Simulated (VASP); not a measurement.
Input of a VASP 6.6.1 run:

The input INCAR:

```
SYSTEM = MgS
ALGO = Normal ; EDIFF = 1E-6
ENCUT = 600 ; GGA_COMPAT = .False.
ISIF = 2 ; ISMEAR = 0
LASPH = .True. ; LCHARG = .True.
LELF = .True. ; LREAL = .False.
LVHAR = .True. ; LWAVE = .False.
NBANDS = 11 ; NELM = 120
PREC = Accurate ; SIGMA = 0.01
```

File KPOINTS:

```
k-points
0
Gamma
  6 6 6
  0 0 0
```

Contents of POSCAR:

```
MgS
1.0
   -0.0209550714      2.5500143482      2.5500143482
    2.5500143482     -0.0209550714      2.5500143482
    2.5500143482      2.5500143482     -0.0209550714
Mg S
1 1
Direct
    0.0000000000      0.0000000000      0.0000000000
    0.5000000000      0.5000000000      0.5000000000
```

Potentials or basis: VASP PAW LDA potentials, release 64 (Mg, S).

Run with:

```console
$ cat potpaw_LDA.64/Mg/POTCAR potpaw_LDA.64/S/POTCAR > POTCAR
$ mpirun -np 1 vasp_std > vasp.out
```

Question: What does it give for the pressure?

Answer: -0.1 GPa.

Question: Estimate the band gap on the k mesh.

Answer: 2.58 eV (least direct gap 3.80 eV).

Stress tensor (GPa, compression positive):
```
-0.13  0.46  0.46
 0.46 -0.13  0.46
 0.46  0.46 -0.13
```

A k mesh can miss the band edges.

The LDA single point behind this (2 atoms in its input) took 10 s (wall time) on one MPI rank of Intel Xeon (Emerald Rapids). The host was shared with other jobs.
